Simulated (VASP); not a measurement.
Wanted: the native input for a VASP 6.6.1 run.

| Quantity | Value |
| --- | --- |
| Task | single point |
| Functional | r2SCAN |
| Potentials or basis | VASP PAW PBE potentials, release 64 (B_h, N_h) |
| Cutoff | 1460 eV |
| k mesh | 12 × 12 × 12 |
| Occupations | gaussian, width 0.05 eV |
| Spin | no spin polarisation |
| Dipole correction | no |
| Further INCAR settings | ALGO = Normal; EDIFF = 1e-06; NBANDS = 11 |

Crystal: BN.

```
B N
1.0
     0.00000    1.84020    1.81300
     1.84020    0.00000    1.81300
     1.84020    1.84020    0.00000
B N
1 1
Cartesian
  0.0000 0.0000 0.0000
  2.7603 2.7603 2.7195
```

This cell differs from its parent crystal: strain +0.015 along x and y, +0.000 along z.

The input as run:

POSCAR

```
BN
1.0
    0.0000000000      1.8401960150      1.8130010000
    1.8401960150      0.0000000000      1.8130010000
    1.8401960150      1.8401960150      0.0000000000
B N
1 1
Direct
    0.0000000000      0.0000000000      0.0000000000
    0.7500000000      0.7500000000      0.7500000000
```

INCAR.step1

```
SYSTEM = BN
PREC = Accurate
ENCUT = 1460
ISMEAR = 0
SIGMA = 0.05
LREAL = .FALSE.
LASPH = .TRUE.
NELM = 120
NBANDS = 11
GGA = PE
ALGO = Normal
EDIFF = 1E-5
LWAVE = .TRUE.
LCHARG = .FALSE.
GGA_COMPAT = .FALSE.
```

INCAR.step2

```
SYSTEM = BN
PREC = Accurate
ENCUT = 1460
EDIFF = 1E-6
ISMEAR = 0
SIGMA = 0.05
LREAL = .FALSE.
LASPH = .TRUE.
NELM = 120
ALGO = Normal
ISIF = 2
LWAVE = .FALSE.
LCHARG = .FALSE.
METAGGA = R2SCAN
LMIXTAU = .TRUE.
NBANDS = 11
ISTART = 1
GGA_COMPAT = .FALSE.
```

KPOINTS

```
Automatic mesh
0
G
  12 12 12
  0 0 0
```

Potentials or basis: VASP PAW PBE potentials, release 64 (B_h, N_h).

Run with:

```bash
$ cat potpaw_PBE.64/B_h/POTCAR potpaw_PBE.64/N_h/POTCAR > POTCAR
$ cp INCAR.step1 INCAR
$ mpirun -np 1 vasp_std > vasp.out
$ cp INCAR.step2 INCAR
$ mpirun -np 1 vasp_std > vasp.out
```

It gave:

```
Pressure               : -16.1 GPa
Band gap on the k mesh : 4.68 eV (least direct gap 9.19 eV)
```

Caveat: the cell differs from its parent crystal (strain +0.015 along x and y, +0.000 along z); the stress differs along the axes, from -19 to -10 GPa; the PAW data sets were made with another functional, which shifts forces and pressure a little.

Wall time 2.7 min on 1 thread of Intel(R) Xeon(R) 6975P-C (Granite Rapids) (shared host), peak memory 0.24 GiB.
